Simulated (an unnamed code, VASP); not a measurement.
Two plane-wave programs on Sb

```xyz
4
Lattice="3.7953 0.0000 0.0000 -1.8976 3.2868 0.0000 0.0000 0.0000 10.3367" Properties=species:S:1:pos:R:3 pbc="T T T"
Sb    0.0000    0.0000    2.5842
Sb    0.0000    0.0000    7.7525
Sb    0.0000    2.1912    7.7525
Sb    1.8976    1.0956    2.5842
```

Alike in both runs: task relaxation of cell and atoms; functional PBEsol; k mesh 6 × 6 × 2; occupations gaussian, width 0.1 eV; no spin polarisation.

|  | VASP | unnamed code |
| --- | --- | --- |
| version | VASP 6.6.1 | unnamed code |
| potentials or method | VASP PAW PBE potentials, release 64 (Sb) | scalar-relativistic, plane waves, PAW |
| plane-wave cutoff (eV) | 500 | 420 |
| valence electrons in the cell | 20 | 60 |

```csv
,VASP,unnamed code,unnamed code less VASP
"gap on the k mesh at the Fermi level, each at its own relaxed structure (eV)",none,none,-
relaxed volume (Å³/atom),34.26,34.25,-0.001
relaxed length of the cell vector where the two differ most in proportion (Å),6.330,6.347,+0.0162
```

VASP's potentials were made for PBE, not for PBEsol. A gap of «none» marks a metal or a gap that the smearing closes. VASP's potentials hold 20 valence electrons a cell and the unnamed code's 60, so a difference there can come from the potentials and not from the codes.

Neither program's run includes spin-orbit coupling.
